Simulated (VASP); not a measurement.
Write the native input for VASP 6.6.1 that does the following.

```yaml
Task: single point
Functional: r2SCAN
Potentials_or_basis: VASP PAW PBE potentials, release 64 (Al, N)
Cutoff: 660 eV
k_mesh: 12 × 12 × 6
Occupations: gaussian, width 0.05 eV
Spin: no spin polarisation
Dipole_correction: no
Further_INCAR_settings: ALGO = Normal; EDIFF = 1e-06; NBANDS = 16
```

AlN:

```xyz
4
Lattice="3.1110 0.0000 0.0000 -1.5555 2.6942 0.0000 0.0000 0.0000 4.9780" Properties=species:S:1:pos:R:3 pbc="T T T"
Al   -0.0129    2.0221   -0.0337
Al    1.2841    0.8220    2.4292
N    -0.1310    1.9685    1.9176
N     1.9708    0.5758    4.4979
```

This cell differs from its parent crystal: atoms moved at random.

These files were run (other wordings do the same):

POSCAR

```
AlN
1.0
    3.1110021516      0.0000000000      0.0000000000
   -1.5555010758      2.6942068945      0.0000000000
    0.0000000000      0.0000000000      4.9780000000
Al N
2 2
Direct
    0.3711355520      0.7505538454     -0.0067670713
    0.5653014572      0.3051042093      0.4879967083
    0.3232213737      0.7306289409      0.3852187841
    0.7403416171      0.2137130044      0.9035515789
```

INCAR.step1

```
ALGO = Normal ; EDIFF = 1E-5
ENCUT = 660 ; GGA = PE
GGA_COMPAT = False ; ISMEAR = 0
LASPH = True ; LCHARG = False
LREAL = False ; LWAVE = True
NBANDS = 16 ; NELM = 120
PREC = Accurate ; SIGMA = 0.05
```

INCAR.step2

```
ALGO = Normal ; EDIFF = 1E-6
ENCUT = 660 ; GGA_COMPAT = False
ISIF = 2 ; ISMEAR = 0
ISTART = 1 ; LASPH = True
LCHARG = False ; LMIXTAU = True
LREAL = False ; LWAVE = False
METAGGA = R2SCAN ; NBANDS = 16
NELM = 120 ; PREC = Accurate
SIGMA = 0.05
```

KPOINTS

```
k-points
0
Gamma
  12 12 6
```

Potentials or basis: VASP PAW PBE potentials, release 64 (Al, N).

The run is started by

```sh
$ cat potpaw_PBE.64/Al/POTCAR potpaw_PBE.64/N/POTCAR > POTCAR
$ cp INCAR.step1 INCAR
$ mpirun -np 1 vasp_std > vasp.out
$ cp INCAR.step2 INCAR
$ mpirun -np 1 vasp_std > vasp.out
```

Results of the run:

```yaml
Pressure: 43.8 GPa
Largest_force: 25.244 eV/Å
Band_gap_on_the_k_mesh: 3.27 eV (least direct gap 3.41 eV)
```

Caveat: the cell differs from its parent crystal (atoms moved at random); the stress differs along the axes, from -2 to 122 GPa; the PAW data sets were made with another functional, which shifts forces and pressure a little.

Wall time 36 min on 1 thread of Intel Xeon 8259CL, on a shared host, peak memory 0.45 GiB.
